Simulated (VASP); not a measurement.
# ZrB2 (P6/mmm) in VASP: settings compared

The runs below take ZrB2 through single point, with r2SCAN, r2SCAN+rVV10.

All numbers are computed with VASP 6.6.1; they aren't measurements. Logs are shortened: lines on timing, memory, paths and dates and some standing lists are left out, and cuts for length are marked.

### Step 1. The cell of the first run

The structure is hexagonal, space group P6/mmm (No. 191). Conventional cell: a = 3.169 Å, b = 3.169 Å, c = 3.546 Å, α = 90.00°, β = 90.00°, γ = 120.00°. Zr (site symmetry 6/mmm) has 12 B at 2.55 Å and 6 Zr at 3.17 Å within 3.4 Å. Within 2.4 Å of B (site symmetry -6m2) lie 3 B at 1.83 Å.

### Step 2. Single point, r2SCAN (10.28 Å³/atom)

The input, POSCAR:

```
ZrB2
1.0
    3.1692125996      0.0000000000      0.0000000000
   -1.5846062998      2.7446186212      0.0000000000
    0.0000000000      0.0000000000      3.5462164586
Zr B
1 2
Direct
    0.0000000000      0.0000000000      0.0000000000
    0.3333333333      0.6666666667      0.5000000000
    0.6666666667      0.3333333333      0.5000000000
```

The input, INCAR.step1:

```
  PREC = Accurate
  ENCUT = 520
  ISMEAR = 0
  SIGMA = 0.05
  LREAL = F
  LASPH = T
  NELM = 60
  NBANDS = 16
  GGA = PE
  ALGO = Normal
  EDIFF = 1E-4
  LWAVE = T
  LCHARG = F
```

The input, INCAR.step2:

```
  PREC = Accurate
  ENCUT = 520
  EDIFF = 1E-7
  ISMEAR = 0
  SIGMA = 0.05
  LREAL = F
  LASPH = T
  NELM = 60
  ALGO = Normal
  ISIF = 2
  LWAVE = F
  LCHARG = F
  METAGGA = R2SCAN
  LMIXTAU = T
  NBANDS = 16
  ISTART = 1
```

The input, KPOINTS:

```
Automatic mesh
0
Gamma
  8 8 8
```

Potentials or basis: VASP PAW PBE potentials, release 64 (Zr_sv, B).

Started as:

```sh
cat potpaw_PBE.64/Zr_sv/POTCAR potpaw_PBE.64/B/POTCAR > POTCAR
cp INCAR.step1 INCAR
mpirun -np 1 vasp_std > vasp.out
cp INCAR.step2 INCAR
mpirun -np 1 vasp_std > vasp.out
```

OUTCAR:

```text
PREC = Accurate
   ENCUT = 520
   EDIFF = 1E-7
   ISMEAR = 0
   LREAL = F
   LASPH = T
   NELM = 60
   ISIF = 2
   METAGGA = R2SCAN
   ISTART = 1

 ion  position               nearest neighbor table
   1  0.000  0.000  0.000-   2 2.55   3 2.55   2 2.55   3 2.55   2 2.55   2 2.55   3 2.55   3 2.55
                             3 2.55   3 2.55   2 2.55   2 2.55
   2  0.333  0.667  0.500-   3 1.83   3 1.83   3 1.83   1 2.55   1 2.55   1 2.55   1 2.55   1 2.55
                             1 2.55
   3  0.667  0.333  0.500-   2 1.83   2 1.83   2 1.83   1 2.55   1 2.55   1 2.55   1 2.55   1 2.55
                             1 2.55

  LATTYP: Found a hexagonal cell.
 ALAT       =     3.1692125996
 C/A-ratio  =     1.1189582103

  Lattice vectors:

 A1 = (   3.1692125996,   0.0000000000,   0.0000000000)
 A2 = (  -1.5846062998,   2.7446186212,   0.0000000000)
 A3 = (   0.0000000000,   0.0000000000,   3.5462164586)

Analysis of symmetry for initial positions (statically):
=====================================================================
 Subroutine PRICEL returns:
 Original cell was already a primitive cell.

 Routine SETGRP: Setting up the symmetry group for a
 hexagonal supercell.

 Subroutine GETGRP returns: Found 24 space group operations
 (whereof 24 operations were pure point group operations)
 out of a pool of 24 trial point group operations.

The static configuration has the point symmetry D_6h.

Analysis of symmetry for dynamics (positions and initial velocities):
=====================================================================
 Subroutine PRICEL returns:
 Original cell was already a primitive cell.

 Routine SETGRP: Setting up the symmetry group for a
 hexagonal supercell.

 Subroutine GETGRP returns: Found 24 space group operations
 (whereof 24 operations were pure point group operations)
 out of a pool of 24 trial point group operations.

The dynamic configuration has the point symmetry D_6h.

 Subroutine INISYM returns: Found 24 space group operations
 (whereof 24 operations are pure point group operations),
 and found     1 'primitive' translations

----------------------------------------------------------------------------------------

                                     Primitive cell

  volume of cell :      30.8460

  direct lattice vectors                    reciprocal lattice vectors
     3.169212600  0.000000000  0.000000000     0.315535790  0.182174673  0.000000000
    -1.584606300  2.744618621  0.000000000     0.000000000  0.364349346  0.000000000
[... 90 lines left out ...]
   NSW    =      0    number of steps for IOM
   IBRION =     -1    ionic relax: 0-MD 1-quasi-New 2-CG
   NFREE  =      0    steps in history (QN), initial steepest desc. (CG)
   ISIF   =      2    stress and relaxation
   ISYM   =      2    0-nonsym 1-usesym 2-fastsym
   POTIM  = 0.5000    time-step for ionic-motion
   TEBEG  =    0.0;   TEEND  =   0.0 temperature during run
   PSTRESS=    0.0 pullay stress
   NELECT =      18.0000    total number of electrons
   NUPDOWN=      -1.0000    fix difference up-down
   EMIN   =  10.00;   EMAX   =-10.00  energy-range for DOS
   EFERMI =   0.00;   METHOD = LEGACY
   ISMEAR =     0;   SIGMA  =   0.05  broadening in eV -4-tet -1-fermi 0-gaus
   EFERMI_NEDOS =   21; number of points for ismear=-14 and -15
   IALGO  =     38    algorithm
   IMIX   =      4    mixing-type and parameters
     AMIX     =   0.40;   BMIX     =  1.00
     AMIX_MAG =   1.60;   BMIX_MAG =  1.00
  volume/ion in A,a.u.               =      10.28        69.39
  Fermi-wavevector in a.u.,A,eV,Ry     =   1.368042  2.585225 25.463836  1.871539
  Thomas-Fermi vector in A             =   2.494041
   LORBIT       =      0    0 simple, 1 ext, 2 COOP (PROOUT), +10 PAW based schemes
   METAGGA = R2SCAN    functional components
   LHFCALC =     F    Hartree Fock is set to
   AEXX    =    0.0000 exact exchange contribution
   IVDW    =     0    specifies the selected vdW correction
   LEPSILON=     F    determine dielectric tensor
   LRPA    =     F    only Hartree local field effects (RPA)
 non-spin polarized calculation
 Gauss-broadening in eV      SIGMA  =   0.05
  energy-cutoff  :      520.00
  volume of cell :       30.85
 maximum number of plane-waves:       846
 NGX is ok and might be reduce to    24
   NGX = 11   NGY = 11   NGZ = 13

 number of electron      18.0000000 magnetization

 Free energy of the ion-electron system (eV)
  ---------------------------------------------------
  ext. energy  EPLUGINS =         0.00000000
  ---------------------------------------------------
  free energy    TOTEN  =       -40.63375388 eV

  energy without entropy =      -40.63309952  energy(sigma->0) =      -40.63342670

 E-fermi :  10.5748     XC(G=0): -13.3572

 val. band max:       10.4682554747   @ k =   0.1250   0.0000   0.3750
 cond. band min:      10.5821440463   @ k =   0.1250   0.1250   0.2500
 fundamental gap:      0.1138885716
 Fermi energy:        10.5748181024

 k-point     1 :       0.0000    0.0000    0.0000
  band No.  band energies     occupation
      1     -39.8074      2.00000
      2     -17.3102      2.00000
      3     -16.7226      2.00000
      4     -16.7226      2.00000
      5      -3.0234      2.00000
      6       7.8563      2.00000
[... 433 lines left out ...]
      3     -17.3056      2.00000
      4     -16.8935      2.00000
      5      -0.2627      2.00000
      6       3.0337      2.00000
[... 8 lines left out ...]
     15      19.1409      0.00000
     16      22.6450      0.00000

 [... further k-points ...]

------------------------ aborting loop because EDIFF is reached ----------------------------------------

  FORCE on cell =-STRESS in cart. coord.  units (eV):
  Direction    XX          YY          ZZ          XY          YZ          ZX
  --------------------------------------------------------------------------------------
  -------------------------------------------------------------------------------------
  Total        0.0289238      0.0289238      0.0017179      0.0000000     -0.0000000      0.0000000
  in kB        1.5023351      1.5023351      0.0892311      0.0000000     -0.0000000      0.0000000
  external PRESSURE =       1.0313004 kB  Pullay stress =       0.0000000 kB

 VOLUME and BASIS-vectors are now :
 -----------------------------------------------------------------------------
  energy-cutoff  :      520.00
  volume of cell :       30.85
      direct lattice vectors                 reciprocal lattice vectors
     3.169212600  0.000000000  0.000000000     0.315535790  0.182174673  0.000000000
    -1.584606300  2.744618621  0.000000000     0.000000000  0.364349346  0.000000000
     0.000000000  0.000000000  3.546216459     0.000000000  0.000000000  0.281990683

 POSITION                                       TOTAL-FORCE (eV/Angst)
 -----------------------------------------------------------------------------------
      0.00000      0.00000      0.00000        -0.000000      0.000000      0.000000
     -0.00000      1.82975      1.77311         0.000000      0.000000      0.000000
      1.58461      0.91487      1.77311        -0.000000      0.000000      0.000000
 -----------------------------------------------------------------------------------
    total drift:                               -0.000000      0.000000      0.000000

  FREE ENERGIE OF THE ION-ELECTRON SYSTEM (eV)
  ---------------------------------------------------
  free  energy   TOTEN  =       -40.6337538806 eV

  energy  without entropy=      -40.6330995176  energy(sigma->0) =      -40.63342670
```

OUTCAR.step1:

```text
PREC = Accurate
   ENCUT = 520
   ISMEAR = 0
   LREAL = F
[... 686 lines left out ...]
      0.00000      0.00000      0.00000         0.000000      0.000000      0.000000
     -0.00000      1.82975      1.77311        -0.000000      0.000000      0.000000
      1.58461      0.91487      1.77311         0.000000     -0.000000      0.000000
 -----------------------------------------------------------------------------------
    total drift:                               -0.000000      0.000000     -0.000000

  FREE ENERGIE OF THE ION-ELECTRON SYSTEM (eV)
  ---------------------------------------------------
  free  energy   TOTEN  =       -24.9754819928 eV

  energy  without entropy=      -24.9747576921  energy(sigma->0) =      -24.97511984
```

OSZICAR.step1:

```text
N       E                     dE             d eps       ncg     rms          rms(c)
DAV:   1     0.102085470964E+03    0.10209E+03   -0.94743E+03  1600   0.111E+03
DAV:   2    -0.234921027141E+02   -0.12558E+03   -0.12089E+03  2120   0.289E+02
DAV:   3    -0.275916035965E+02   -0.40995E+01   -0.40826E+01  2400   0.451E+01
DAV:   4    -0.276696741251E+02   -0.78071E-01   -0.78062E-01  1976   0.551E+00
DAV:   5    -0.276711926772E+02   -0.15186E-02   -0.15185E-02  2392   0.544E-01    0.213E+01
DAV:   6    -0.250188715098E+02    0.26523E+01   -0.59656E+00  2048   0.161E+01    0.858E+00
DAV:   7    -0.249768801002E+02    0.41991E-01   -0.58631E-01  2208   0.481E+00    0.320E+00
DAV:   8    -0.249786633504E+02   -0.17833E-02   -0.83269E-02  1896   0.231E+00    0.397E-01
DAV:   9    -0.249757165791E+02    0.29468E-02   -0.15523E-02  1960   0.913E-01    0.197E-01
DAV:  10    -0.249754729399E+02    0.24364E-03   -0.13728E-03  1912   0.337E-01    0.330E-02
DAV:  11    -0.249754819928E+02   -0.90530E-05   -0.46256E-05  1056   0.683E-02
   1 F= -.24975482E+02 E0= -.24975120E+02  d E =-.724301E-03
```

It took 34 s on 1 thread of Intel Xeon 6975P-C (Granite Rapids), shared host; peak memory 0.16 GiB.

Results:

```yaml
Free_energy: -40.6338 eV
Pressure: 0.1 GPa
Band_gap_on_the_k_mesh: zero (bands 9 and 10 overlap by 0.68 eV)
```

Stress tensor (GPa, compression positive):
```
0.15 0.00 0.00
0.00 0.15 0.00
0.00 0.00 0.01
```

Caveat: the PAW data sets were made with another functional, which shifts forces and pressure a little.

### Step 3. Single point, r2SCAN+rVV10 (10.28 Å³/atom)

The input, POSCAR:

```
ZrB2
1.0
    3.1700305395      0.0000000000      0.0000000000
   -1.5850152697      2.7453269780      0.0000000000
    0.0000000000      0.0000000000      3.5442824093
Zr B
1 2
Direct
    0.0000000000      0.0000000000      0.0000000000
    0.3333333333      0.6666666667      0.5000000000
    0.6666666667      0.3333333333      0.5000000000
```

The input, INCAR.step1:

```
SYSTEM = ZrB2
  ALGO = Normal
  EDIFF = 1E-4
  ENCUT = 520
  GGA = PE
  ISMEAR = 0
  LASPH = .TRUE.
  LCHARG = .FALSE.
  LREAL = .FALSE.
  LWAVE = .TRUE.
  NBANDS = 16
  NELM = 60
  PREC = Accurate
  SIGMA = 0.05
```

The input, INCAR.step2:

```
SYSTEM = ZrB2
  ALGO = Normal
  BPARAM = 11.95
  CPARAM = 0.0093
  EDIFF = 1E-6
  ENCUT = 520
  ISIF = 2
  ISMEAR = 0
  ISTART = 1
  IVDW_NL = 2
  LASPH = .TRUE.
  LCHARG = .TRUE.
  LELF = .TRUE.
  LMIXTAU = .TRUE.
  LREAL = .FALSE.
  LUSE_VDW = .TRUE.
  LVHAR = .TRUE.
  LWAVE = .FALSE.
  METAGGA = R2SCAN
  NBANDS = 16
  NELM = 60
  PREC = Accurate
  SIGMA = 0.05
```

The input, KPOINTS:

```
k-points
0
G
  8 8 8
  0 0 0
```

Potentials or basis: VASP PAW PBE potentials, release 64 (Zr_sv, B).

Started as:

```sh
cat potpaw_PBE.64/Zr_sv/POTCAR potpaw_PBE.64/B/POTCAR > POTCAR
cp INCAR.step1 INCAR
mpirun -np 1 vasp_std > vasp.out
cp INCAR.step2 INCAR
mpirun -np 1 vasp_std > vasp.out
```

OUTCAR:

```text
SYSTEM = ZrB2
   BPARAM = 11.95
   EDIFF = 1E-6
   ENCUT = 520
   ISIF = 2
   ISMEAR = 0
   ISTART = 1
   IVDW_NL = 2
   LASPH = .TRUE.
   LREAL = .FALSE.
   METAGGA = R2SCAN
   NELM = 60
   PREC = Accurate

 ion  position               nearest neighbor table
   1  0.000  0.000  0.000-   2 2.55   3 2.55   2 2.55   3 2.55   2 2.55   2 2.55   3 2.55   3 2.55
                             3 2.55   3 2.55   2 2.55   2 2.55
   2  0.333  0.667  0.500-   3 1.83   3 1.83   3 1.83   1 2.55   1 2.55   1 2.55   1 2.55   1 2.55
                             1 2.55
   3  0.667  0.333  0.500-   2 1.83   2 1.83   2 1.83   1 2.55   1 2.55   1 2.55   1 2.55   1 2.55
                             1 2.55

  LATTYP: Found a hexagonal cell.
 ALAT       =     3.1700305395
 C/A-ratio  =     1.1180593894

  Lattice vectors:

 A1 = (   3.1700305395,   0.0000000000,   0.0000000000)
 A2 = (  -1.5850152697,   2.7453269780,   0.0000000000)
 A3 = (   0.0000000000,   0.0000000000,   3.5442824093)

Analysis of symmetry for initial positions (statically):
=====================================================================
 Subroutine PRICEL returns:
 Original cell was already a primitive cell.

 Routine SETGRP: Setting up the symmetry group for a
 hexagonal supercell.

 Subroutine GETGRP returns: Found 24 space group operations
 (whereof 24 operations were pure point group operations)
 out of a pool of 24 trial point group operations.

The static configuration has the point symmetry D_6h.

Analysis of symmetry for dynamics (positions and initial velocities):
=====================================================================
 Subroutine PRICEL returns:
 Original cell was already a primitive cell.

 Routine SETGRP: Setting up the symmetry group for a
 hexagonal supercell.

 Subroutine GETGRP returns: Found 24 space group operations
 (whereof 24 operations were pure point group operations)
 out of a pool of 24 trial point group operations.
[... 124 lines left out ...]
  volume/ion in A,a.u.               =      10.28        69.38
  Fermi-wavevector in a.u.,A,eV,Ry     =   1.368056  2.585250 25.464336  1.871576
  Thomas-Fermi vector in A             =   2.494053
   LORBIT       =      0    0 simple, 1 ext, 2 COOP (PROOUT), +10 PAW based schemes
   METAGGA = R2SCAN    functional components
   LHFCALC =     F    Hartree Fock is set to
   AEXX    =    0.0000 exact exchange contribution
   IVDW_NL    =     2    kernel type
   BPARAM     =11.9500
   IVDW    =     0    specifies the selected vdW correction
   LEPSILON=     F    determine dielectric tensor
   LRPA    =     F    only Hartree local field effects (RPA)
 non-spin polarized calculation
 Gauss-broadening in eV      SIGMA  =   0.05
  energy-cutoff  :      520.00
  volume of cell :       30.85
 maximum number of plane-waves:       846
 NGX is ok and might be reduce to    24
   NGX = 11   NGY = 11   NGZ = 13

 number of electron      18.0000000 magnetization

 Free energy of the ion-electron system (eV)
  ---------------------------------------------------
  ext. energy  EPLUGINS =         0.00000000
  ---------------------------------------------------
  free energy    TOTEN  =       -40.43531353 eV

  energy without entropy =      -40.43466049  energy(sigma->0) =      -40.43498701

 E-fermi :  10.5671     XC(G=0): -13.3727

 val. band max:       10.4583995150   @ k =   0.1250  -0.0000   0.3750
 cond. band min:      10.5744085678   @ k =   0.1250   0.1250   0.2500
 fundamental gap:      0.1160090528
 Fermi energy:        10.5670629452

 k-point     1 :       0.0000    0.0000    0.0000
  band No.  band energies     occupation
      1     -39.7864      2.00000
      2     -17.2933      2.00000
      3     -16.7052      2.00000
      4     -16.7052      2.00000
      5      -3.0313      2.00000
      6       7.8450      2.00000
[... 433 lines left out ...]
      3     -17.2900      2.00000
      4     -16.8762      2.00000
      5      -0.2673      2.00000
      6       3.0251      2.00000
[... 8 lines left out ...]
     15      19.1443      0.00000
     16      22.6454      0.00000

 [... further k-points ...]

------------------------ aborting loop because EDIFF is reached ----------------------------------------

  FORCE on cell =-STRESS in cart. coord.  units (eV):
  Direction    XX          YY          ZZ          XY          YZ          ZX
  --------------------------------------------------------------------------------------
  -------------------------------------------------------------------------------------
  Total       -0.1262794     -0.1262794     -0.1460659     -0.0000000      0.0000000     -0.0000000
  in kB       -6.5592987     -6.5592987     -7.5870613     -0.0000000      0.0000000     -0.0000000
  external PRESSURE =      -6.9018862 kB  Pullay stress =       0.0000000 kB

 VOLUME and BASIS-vectors are now :
 -----------------------------------------------------------------------------
  energy-cutoff  :      520.00
  volume of cell :       30.85
      direct lattice vectors                 reciprocal lattice vectors
     3.170030539  0.000000000  0.000000000     0.315454374  0.182127668  0.000000000
    -1.585015270  2.745326978  0.000000000     0.000000000  0.364255336  0.000000000
     0.000000000  0.000000000  3.544282409     0.000000000  0.000000000  0.282144560

 POSITION                                       TOTAL-FORCE (eV/Angst)
 -----------------------------------------------------------------------------------
      0.00000      0.00000      0.00000         0.000000      0.000000      0.000000
     -0.00000      1.83022      1.77214         0.000000      0.000000      0.000000
      1.58502      0.91511      1.77214         0.000000     -0.000000      0.000000
 -----------------------------------------------------------------------------------
    total drift:                               -0.000000      0.000000      0.000000

  FREE ENERGIE OF THE ION-ELECTRON SYSTEM (eV)
  ---------------------------------------------------
  free  energy   TOTEN  =       -40.4353135265 eV

  energy  without entropy=      -40.4346604854  energy(sigma->0) =      -40.43498701
```

OSZICAR.step1:

```text
N       E                     dE             d eps       ncg     rms          rms(c)
DAV:   1     0.100914294416E+03    0.10091E+03   -0.95548E+03  1600   0.111E+03
DAV:   2    -0.235580837448E+02   -0.12447E+03   -0.12018E+03  2120   0.289E+02
DAV:   3    -0.276215697724E+02   -0.40635E+01   -0.40495E+01  2480   0.441E+01
DAV:   4    -0.276671235546E+02   -0.45554E-01   -0.45546E-01  1960   0.460E+00
DAV:   5    -0.276679253274E+02   -0.80177E-03   -0.80177E-03  2392   0.418E-01    0.213E+01
DAV:   6    -0.250192148736E+02    0.26487E+01   -0.59512E+00  2048   0.161E+01    0.859E+00
DAV:   7    -0.249769801919E+02    0.42235E-01   -0.58576E-01  2208   0.481E+00    0.320E+00
DAV:   8    -0.249787707310E+02   -0.17905E-02   -0.83366E-02  1888   0.231E+00    0.399E-01
DAV:   9    -0.249758193491E+02    0.29514E-02   -0.15539E-02  1976   0.914E-01    0.198E-01
DAV:  10    -0.249755758891E+02    0.24346E-03   -0.13704E-03  1888   0.336E-01    0.329E-02
DAV:  11    -0.249755849454E+02   -0.90562E-05   -0.46350E-05  1024   0.682E-02
   1 F= -.24975585E+02 E0= -.24975228E+02  d E =-.713089E-03
```

Run time: 45 s. Hardware: 1 thread of Intel Xeon 6975P-C (Granite Rapids), shared host; peak memory 0.24 GiB.

What came out:

```yaml
Free_energy: -40.4353 eV
Pressure: -0.7 GPa
Band_gap_on_the_k_mesh: zero (bands 9 and 10 overlap by 0.67 eV)
```

Caveat: the PAW data sets were made with another functional, which shifts forces and pressure a little.

[end of part 1 of 2]

The gap in the log of VASP goes by the Fermi energy; the results here count the filled bands.